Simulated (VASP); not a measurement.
# V (Fm-3m) in VASP: electric field gradients with PBE

Aim: the electric field gradients of V with PBE.

All numbers are computed with VASP 6.6.1; they aren't measurements. Logs are shortened: lines on timing, memory, paths and dates and some standing lists are left out, and cuts for length are marked.

**1. The cell of the first run**

The structure is cubic, space group Fm-3m (No. 225). The conventional cell has a = 3.752 Å, b = 3.752 Å, c = 3.752 Å, α = 90.00°, β = 90.00°, γ = 90.00°. Within 3.5 Å of V (site symmetry m-3m) lie 12 V at 2.65 Å.

**2. Electric field gradients, PBE, collinear spin, ferromagnetic start (volume scaled by 0.95)**

File INCAR:

```
SYSTEM = V
PREC = Accurate
ENCUT = 520
EDIFF = 1E-8
ISMEAR = -1
SIGMA = 0.05
LREAL = .FALSE.
LASPH = .TRUE.
NELM = 150
ALGO = Normal
ISIF = 2
LWAVE = .FALSE.
LCHARG = .FALSE.
ISPIN = 2
MAGMOM = 1.5
LORBIT = 11
LMAXMIX = 4
GGA = PE
LEFG = .TRUE.
NBANDS = 16
```

File KPOINTS:

```
regular mesh
0
G
  19 19 19
  0 0 0
```

File POSCAR:

```
V
1.0
    0.0000000000      1.8759382356      1.8759382356
    1.8759382356      0.0000000000      1.8759382356
    1.8759382356      1.8759382356      0.0000000000
V
1
Direct
    0.0000000000      0.0000000000      0.0000000000
```

Potentials or basis: VASP PAW PBE potentials, release 64 (V_sv).

The run is started by

```
cat potpaw_PBE.64/V_sv/POTCAR > POTCAR
mpirun -np 1 vasp_std > vasp.out
```

OUTCAR:

```text
SYSTEM = V
   PREC = Accurate
   ENCUT = 520
   EDIFF = 1E-8
   ISMEAR = -1
   LREAL = .FALSE.
   LASPH = .TRUE.
   NELM = 150
   ISIF = 2
   ISPIN = 2
   LORBIT = 11
   GGA = PE

 ion  position               nearest neighbor table
   1  0.000  0.000  0.000-

  LATTYP: Found a face centered cubic cell.
 ALAT       =     3.7518764712

  Lattice vectors:

 A1 = (   0.0000000000,   1.8759382356,   1.8759382356)
 A2 = (   1.8759382356,   0.0000000000,   1.8759382356)
 A3 = (   1.8759382356,   1.8759382356,   0.0000000000)

Analysis of symmetry for initial positions (statically):
=====================================================================
 Subroutine PRICEL returns:
 Original cell was already a primitive cell.

 Routine SETGRP: Setting up the symmetry group for a
 face centered cubic supercell.

 Subroutine GETGRP returns: Found 48 space group operations
 (whereof 48 operations were pure point group operations)
 out of a pool of 48 trial point group operations.

The static configuration has the point symmetry O_h .

Analysis of symmetry for dynamics (positions and initial velocities):
=====================================================================
 Subroutine PRICEL returns:
 Original cell was already a primitive cell.

 Routine SETGRP: Setting up the symmetry group for a
 face centered cubic supercell.

 Subroutine GETGRP returns: Found 48 space group operations
 (whereof 48 operations were pure point group operations)
 out of a pool of 48 trial point group operations.

The dynamic configuration has the point symmetry O_h .

Analysis of structural, dynamic, and magnetic symmetry:
=====================================================================
 Subroutine PRICEL returns:
 Original cell was already a primitive cell.

 Routine SETGRP: Setting up the symmetry group for a
 face centered cubic supercell.

 Subroutine GETGRP returns: Found 48 space group operations
 (whereof 48 operations were pure point group operations)
 out of a pool of 48 trial point group operations.

The overall configuration has the point symmetry O_h .

 Subroutine INISYM returns: Found 48 space group operations
 (whereof 48 operations are pure point group operations),
 and found     1 'primitive' translations

[... 140 lines left out ...]

 E-fermi :  10.2924     XC(G=0): -13.0158

 val. band max:       10.2833647898   @ k =  -0.0526   0.0526   0.0000
 cond. band min:      10.3007500185   @ k =   0.3684   0.2105   0.1053
 fundamental gap:      0.0173852287
 Fermi energy:        10.2924101692

 spin component 1

 k-point     1 :       0.0000    0.0000    0.0000
  band No.  band energies     occupation
      1     -53.7402      1.00000
      2     -27.0162      1.00000
      3     -27.0162      1.00000
      4     -27.0162      1.00000
      5       3.3325      1.00000
      6      10.4490      0.04183
[... 435 lines left out ...]
      5       5.8737      1.00000
      6       9.6189      1.00000
[... 8 lines left out ...]
     15      36.5870      0.00000
     16      36.7803      0.00000

 [... further k-points ...]

 spin component 2

 k-point     1 :       0.0000    0.0000    0.0000
  band No.  band energies     occupation
      1     -53.7402      1.00000
      2     -27.0162      1.00000
      3     -27.0162      1.00000
      4     -27.0162      1.00000
      5       3.3325      1.00000
      6      10.4490      0.04184
[... 435 lines left out ...]
      5       5.8737      1.00000
      6       9.6189      1.00000
[... 8 lines left out ...]
     15      36.5870      0.00000
     16      36.7803      0.00000

 [... further k-points ...]
[... 5 lines left out ...]
  --------------------------------------------------------------------------------------
  -------------------------------------------------------------------------------------
  Total        0.8477271      0.8477271      0.8477271      0.0000000      0.0000000      0.0000000
  in kB      102.8681800    102.8681800    102.8681800      0.0000000      0.0000000      0.0000000
  external PRESSURE =     102.8681800 kB  Pullay stress =       0.0000000 kB

 VOLUME and BASIS-vectors are now :
 -----------------------------------------------------------------------------
  energy-cutoff  :      520.00
  volume of cell :       13.20
      direct lattice vectors                 reciprocal lattice vectors
     0.000000000  1.875938236  1.875938236    -0.266533295  0.266533295  0.266533295
     1.875938236  0.000000000  1.875938236     0.266533295 -0.266533295  0.266533295
     1.875938236  1.875938236  0.000000000     0.266533295  0.266533295 -0.266533295

 POSITION                                       TOTAL-FORCE (eV/Angst)
 -----------------------------------------------------------------------------------
      0.00000      0.00000      0.00000         0.000000     -0.000000      0.000000
 -----------------------------------------------------------------------------------
    total drift:                                0.000000      0.000000      0.000000

  FREE ENERGIE OF THE ION-ELECTRON SYSTEM (eV)
  ---------------------------------------------------
  free  energy   TOTEN  =        -8.7345719802 eV

  energy  without entropy=       -8.7210032298  energy(sigma->0) =       -8.72778761

 Electric field gradients (V/A^2)
---------------------------------------------------------------------
 ion       V_xx      V_yy      V_zz      V_xy      V_xz      V_yz
---------------------------------------------------------------------
   1       0.000     0.000     0.000     0.001     0.001     0.001
---------------------------------------------------------------------

 Electric field gradients after diagonalization (V/A^2)
 (convention: |V_zz| > |V_xx| > |V_yy|)
----------------------------------------------------------------------
 ion       V_xx      V_yy      V_zz     asymmetry (V_yy - V_xx)/ V_zz
----------------------------------------------------------------------
   1      -0.001    -0.001     0.002       0.000
----------------------------------------------------------------------

           NMR quadrupolar parameters

 Cq : quadrupolar parameter    Cq=e*Q*V_zz/h
 eta: asymmetry parameters     (V_yy - V_xx)/ V_zz
 Q  : nuclear electric quadrupole moment in mb (millibarn)
----------------------------------------------------------------------
 ion       Cq(MHz)       eta       Q (mb)
----------------------------------------------------------------------
   1       0.000       0.000       1.000
----------------------------------------------------------------------

 total charge

# of ion       s       p       d       tot
------------------------------------------
    1        2.357   6.242   3.080  11.678

 magnetization (x)

# of ion       s       p       d       tot
------------------------------------------
    1       -0.000  -0.000  -0.000  -0.000
```

Wall time 38 s (1 thread of Intel Xeon 6975P-C (Granite Rapids), shared host); peak memory 0.18 GiB.

What came out:

| Item | Value |
| --- | --- |
| Free energy | -8.7346 eV |
| Pressure | 10.3 GPa |
| Net moment | 0.00 μB per cell |
| Valence electrons inside the program's atomic spheres | V 11.68 |

Caveat: without QUAD_EFG the Cq values of the log hold for a quadrupole moment of 1 mb, not for the nuclei.
